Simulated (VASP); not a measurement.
# GaSb (F-43m) in VASP: elastic constants with LDA

Aim: the elastic constants of GaSb with LDA.

Everything below comes from runs of VASP 6.6.1. Logs are shortened: lines on timing, memory, paths and dates and some standing lists are left out, and cuts for length are marked.

## (1) The cell of the first run

It takes space group F-43m (No. 216, cubic). The conventional cell has a = 5.852 Å, b = 5.852 Å, c = 5.852 Å, α = 90.00°, β = 90.00°, γ = 90.00°. Within 3.3 Å of Ga (site symmetry -43m) lie 4 Sb at 2.53 Å. Within 3.3 Å of Sb (site symmetry -43m) lie 4 Ga at 2.53 Å.

## (2) Elastic constants, LDA

File INCAR:

```
SYSTEM = GaSb
ALGO = Normal ; EDIFF = 1E-8
ENCUT = 600 ; GGA = CA
IBRION = 6 ; ISIF = 3
ISMEAR = -1 ; LASPH = .TRUE.
LCHARG = .FALSE. ; LREAL = .FALSE.
LWAVE = .FALSE. ; NELM = 60
NFREE = 2 ; NSW = 1
POTIM = 0.015 ; PREC = Accurate
SIGMA = 0.1
```

File KPOINTS:

```
k-points
0
G
  14 14 14
  0 0 0
```

File POSCAR:

```
GaSb
1.0
    0.0000000000      2.9260357731      2.9260357731
    2.9260357731      0.0000000000      2.9260357731
    2.9260357731      2.9260357731      0.0000000000
Ga Sb
1 1
Direct
    0.0000000000      0.0000000000      0.0000000000
    0.7500000000      0.7500000000      0.7500000000
```

Potentials or basis: VASP PAW LDA potentials, release 64 (Ga_d, Sb).

Command:

```bash
$ cat potpaw_LDA.64/Ga_d/POTCAR potpaw_LDA.64/Sb/POTCAR > POTCAR
$ mpirun -np 1 vasp_std > vasp.out
```

OUTCAR:

```text
SYSTEM = GaSb
   EDIFF = 1E-8
   ENCUT = 600
   GGA = CA
   IBRION = 6
   ISIF = 3
   ISMEAR = -1
   LASPH = .TRUE.
   LREAL = .FALSE.
   NELM = 60
   NFREE = 2
   NSW = 1
   POTIM = 0.015
   PREC = Accurate

 ion  position               nearest neighbor table
   1  0.000  0.000  0.000-   2 2.53   2 2.53   2 2.53   2 2.53
   2  0.750  0.750  0.750-   1 2.53   1 2.53   1 2.53   1 2.53

  LATTYP: Found a face centered cubic cell.
 ALAT       =     5.8520715462

  Lattice vectors:

 A1 = (   0.0000000000,   2.9260357731,   2.9260357731)
 A2 = (   2.9260357731,   0.0000000000,   2.9260357731)
 A3 = (   2.9260357731,   2.9260357731,   0.0000000000)

Analysis of symmetry for initial positions (statically):
=====================================================================
 Subroutine PRICEL returns:
 Original cell was already a primitive cell.

 Routine SETGRP: Setting up the symmetry group for a
 face centered cubic supercell.

 Subroutine GETGRP returns: Found 24 space group operations
 (whereof 24 operations were pure point group operations)
 out of a pool of 48 trial point group operations.

The static configuration has the point symmetry T_d .

Analysis of symmetry for dynamics (positions and initial velocities):
=====================================================================
 Subroutine PRICEL returns:
 Original cell was already a primitive cell.

 Routine SETGRP: Setting up the symmetry group for a
 face centered cubic supercell.

 Subroutine GETGRP returns: Found 24 space group operations
 (whereof 24 operations were pure point group operations)
 out of a pool of 48 trial point group operations.

The dynamic configuration has the point symmetry T_d .

 Subroutine INISYM returns: Found 24 space group operations
 (whereof 24 operations are pure point group operations),
 and found     1 'primitive' translations

----------------------------------------------------------------------------------------

                                     Primitive cell

  volume of cell :      50.1036

  direct lattice vectors                    reciprocal lattice vectors
     0.000000000  2.926035773  2.926035773    -0.170879661  0.170879661  0.170879661
     2.926035773  0.000000000  2.926035773     0.170879661 -0.170879661  0.170879661
     2.926035773  2.926035773  0.000000000     0.170879661  0.170879661 -0.170879661

  length of vectors
     4.138039474  4.138039474  4.138039474     0.295972254  0.295972254  0.295972254

  position of ions in fractional coordinates (direct lattice)
     0.000000000  0.000000000  0.000000000
     0.750000000  0.750000000  0.750000000

  ion indices of the primitive-cell ions
   primitive index   ion index
                 1           1
                 2           2

----------------------------------------------------------------------------------------

 KPOINTS: k-points

Automatic generation of k-mesh.
 Grid dimensions read from file:
 generate k-points for:   14   14   14

 Generating k-lattice:

  Cartesian coordinates                     Fractional coordinates (reciprocal lattice)
    -0.012205690  0.012205690  0.012205690     0.071428571  0.000000000  0.000000000
     0.012205690 -0.012205690  0.012205690     0.000000000  0.071428571  0.000000000
     0.012205690  0.012205690 -0.012205690     0.000000000  0.000000000  0.071428571

  Length of vectors
     0.021140875  0.021140875  0.021140875

  Shift w.r.t. Gamma in fractional coordinates (k-lattice)
     0.000000000  0.000000000  0.000000000

 Subroutine IBZKPT returns following result:
 ===========================================
[... 104 lines left out ...]
  -------------------------------------------------------------------------------------
  Total        2.2887440      2.2887440      2.2887440     -0.0000000      0.0000000     -0.0000000
  in kB       73.1878374     73.1878374     73.1878374     -0.0000000      0.0000000     -0.0000000
  external PRESSURE =      73.1878374 kB  Pullay stress =       0.0000000 kB
[... 89 lines left out ...]
  FREE ENERGIE OF THE ION-ELECTRON SYSTEM (eV)
  ---------------------------------------------------
  free  energy   TOTEN  =        -8.5230948824 eV

  energy  without entropy=       -8.5221892525  energy(sigma->0) =       -8.52264207

 E-fermi :   6.5839     XC(G=0): -10.0490

 val. band max:        6.4090160299   @ k =   0.0000   0.0000   0.0000
 cond. band min:       6.8131961184   @ k =   0.4286   0.4286   0.0000
 fundamental gap:      0.4041800885
 Fermi energy:         6.5838646752

 k-point     1 :       0.0000    0.0000    0.0000
  band No.  band energies     occupation
      1      -9.1707      2.00000
      2      -9.1707      2.00000
      3      -9.1693      2.00000
      4      -9.0937      2.00000
      5      -9.0936      2.00000
      6      -6.3063      2.00000
      7       6.3119      1.87638
      8       6.3119      1.87638
      9       6.4090      1.70352
     10       7.3330      0.00111
     11       9.0031      0.00000
     12       9.0483      0.00000
     13       9.0483      0.00000
[... 356 lines left out ...]
      2      -9.1561      2.00000
      3      -9.1550      2.00000
      4      -9.1004      2.00000
      5      -9.0918      2.00000
      6      -5.4043      2.00000
      7       2.0436      2.00000
      8       4.5699      2.00000
      9       4.6229      2.00000
     10       8.1603      0.00000
     11       9.4853      0.00000
     12      11.1060      0.00000
     13      11.2656      0.00000

 [... further k-points ...]

[... ionic steps 4 to 14 ...]

--------------------------------------- Ionic step       15  -------------------------------------------

 number of electron      18.0000001 magnetization

------------------------ aborting loop because EDIFF is reached ----------------------------------------
[... 67 lines left out ...]
--------------------------------------- Ionic step       17  -------------------------------------------

 number of electron      18.0000001 magnetization

 Free energy of the ion-electron system (eV)
  ---------------------------------------------------
  ext. energy  EPLUGINS =         0.00000000
  ---------------------------------------------------
  free energy    TOTEN  =        -8.56045545 eV

  energy without entropy =       -8.55961057  energy(sigma->0) =       -8.56003301

 E-fermi :   6.4152     XC(G=0):  -9.9810

 val. band max:        6.2116019855   @ k =   0.0000   0.0000   0.0000
 cond. band min:       6.7457550141   @ k =   0.5000   0.0000   0.0000
 fundamental gap:      0.5341530286
 Fermi energy:         6.4152293428

 k-point     1 :       0.0000    0.0000    0.0000
  band No.  band energies     occupation
      1      -9.3103      2.00000
      2      -9.3080      2.00000
      3      -9.3053      2.00000
      4      -9.2343      2.00000
      5      -9.2343      2.00000
      6      -6.3640      2.00000
      7       6.1108      1.90907
      8       6.1620      1.85272
      9       6.2116      1.76911
     10       7.0331      0.00414
     11       8.8200      0.00000
     12       8.8574      0.00000
     13       8.8964      0.00000
[... 397 lines left out ...]
  FREE ENERGIE OF THE ION-ELECTRON SYSTEM (eV)
  ---------------------------------------------------
  free  energy   TOTEN  =        -8.5604554535 eV

  energy  without entropy=       -8.5596105694  energy(sigma->0) =       -8.56003301

 INTERNAL STRAIN TENSORS FROM STRAINED CELLS
 ============================================

 INTERNAL STRAIN TENSOR FOR ION    1 for displacements in x,y,z  (eV/Angst):
          X           Y           Z          XY          YZ          ZX
  --------------------------------------------------------------------------------
  x    -0.00000     0.00000    -0.00000     0.00000   -11.72892     0.00000
  y     0.00000     0.00000    -0.00000     0.00000     0.00000   -11.72866
  z     0.00000     0.00000     0.00000   -11.72841     0.00000     0.00000

 INTERNAL STRAIN TENSORS FROM DISPLACED ATOMS
 ============================================

 INTERNAL STRAIN TENSOR FOR ION    1 for displacements in x,y,z  (eV/Angst):
          X           Y           Z          XY          YZ          ZX
  --------------------------------------------------------------------------------
  x     0.00000     0.00000     0.00000     0.00000   -11.75248     0.00000
  y     0.00000     0.00000     0.00000     0.00000     0.00000   -11.75248
  z     0.00000     0.00000     0.00000   -11.75248     0.00000     0.00000

 INTERNAL STRAIN TENSOR FOR ION    2 for displacements in x,y,z  (eV/Angst):
          X           Y           Z          XY          YZ          ZX
  --------------------------------------------------------------------------------
  x    -0.00000    -0.00000    -0.00000     0.00000    11.75336     0.00000
  y     0.00000     0.00000     0.00000     0.00000     0.00000    11.75336
  z    -0.00000    -0.00000    -0.00000    11.75336     0.00000     0.00000

 Eigenvectors and eigenvalues of the dynamical matrix
 ----------------------------------------------------

   1 f  =    7.686730 THz    48.297150 2PiTHz  256.401717 cm-1    31.789747 meV
             X         Y         Z           dx          dy          dz
      0.000000  0.000000  0.000000     0.000000    0.797374    0.000000
      4.389054  4.389054  4.389054     0.000000   -0.603485    0.000000
[... 21 lines left out ...]
   6 f/i=    0.000435 THz     0.002732 2PiTHz    0.014501 cm-1     0.001798 meV
             X         Y         Z           dx          dy          dz
      0.000000  0.000000  0.000000     0.000000    0.000000   -0.603485
      4.389054  4.389054  4.389054     0.000000    0.000000   -0.797374

--------------------------------------------------------------------------------------------------------

 ELASTIC MODULI CONTR FROM IONIC RELAXATION (kBar)
 Direction    XX          YY          ZZ          XY          YZ          ZX
 --------------------------------------------------------------------------------
 XX          -0.0000     -0.0000     -0.0000      0.0000      0.0000     -0.0000
 YY          -0.0000     -0.0000     -0.0000      0.0000      0.0000     -0.0000
 ZZ          -0.0000     -0.0000     -0.0000      0.0000      0.0000     -0.0000
 XY           0.0000      0.0000      0.0000   -412.0977      0.0000     -0.0000
 YZ           0.0000      0.0000      0.0000      0.0000   -412.0977      0.0000
 ZX          -0.0000     -0.0000     -0.0000     -0.0000      0.0000   -412.0977
 --------------------------------------------------------------------------------

 TOTAL ELASTIC MODULI (kBar)
 Direction    XX          YY          ZZ          XY          YZ          ZX
 --------------------------------------------------------------------------------
 XX        1115.0334    654.7598    654.7598      0.0000     -0.0000      0.0000
 YY         654.7598   1115.0334    654.7598      0.0000     -0.0000     -0.0000
 ZZ         654.7598    654.7598   1115.0334     -0.0000      0.0000     -0.0000
 XY           0.0000      0.0000     -0.0000    457.5283      0.0000     -0.0000
 YZ          -0.0000     -0.0000      0.0000      0.0000    457.5283      0.0000
 ZX           0.0000     -0.0000     -0.0000     -0.0000      0.0000    457.5283
 --------------------------------------------------------------------------------
```

Wall time 27 min (1 thread of Intel Xeon 6975P-C (Granite Rapids), shared host); peak memory 1 GiB.

Results:

| Item | Value |
| --- | --- |
| Elastic constants C11, C12, C44 | 119, 73, 46 GPa |
| Voigt bulk modulus | 88 GPa |
| Highest phonon frequency at Γ, LO-TO splitting left out | 256 cm⁻¹ |

Phonon frequencies in cm⁻¹ (negative: imaginary):
| q point | frequencies |
| --- | --- |
| (0.000, 0.000, 0.000) | 0 0 0 256 256 256 |

Elastic tensor in Voigt notation (GPa, in the Cartesian axes of the cell as first typed):
```
119  73  73   0   0   0
 73 119  73   0   0   0
 73  73 119   0   0   0
  0   0   0  46   0   0
  0   0   0   0  46   0
  0   0   0   0   0  46
```

Clamped-ion elastic tensor (GPa):
```
119  73  73   0   0   0
 73 119  73   0   0   0
 73  73 119   0   0   0
  0   0   0  87   0   0
  0   0   0   0  87   0
  0   0   0   0   0  87
```

On the elastic constants: the cell is under a pressure of 7.3 GPa, the mean of the first three numbers on the first "in kB" line of OUTCAR. By the convention of its IBRION = 6 tables, VASP leaves the pressure out of the nine constants of the upper-left block (C11, C12, …, C33). The slopes of stress against strain, which give the moduli and decide stability, include it. So 7.3 GPa was added to those nine, and the others, such as C44, are unchanged. That makes C11 119 GPa in place of 112, and the Voigt bulk modulus 88 GPa in place of 81. The table in the OUTCAR excerpt is as VASP printed it.

Caveat: the cell is under stress, which shifts elastic constants; spin-orbit coupling is left out, which moves the levels of the heavy elements.
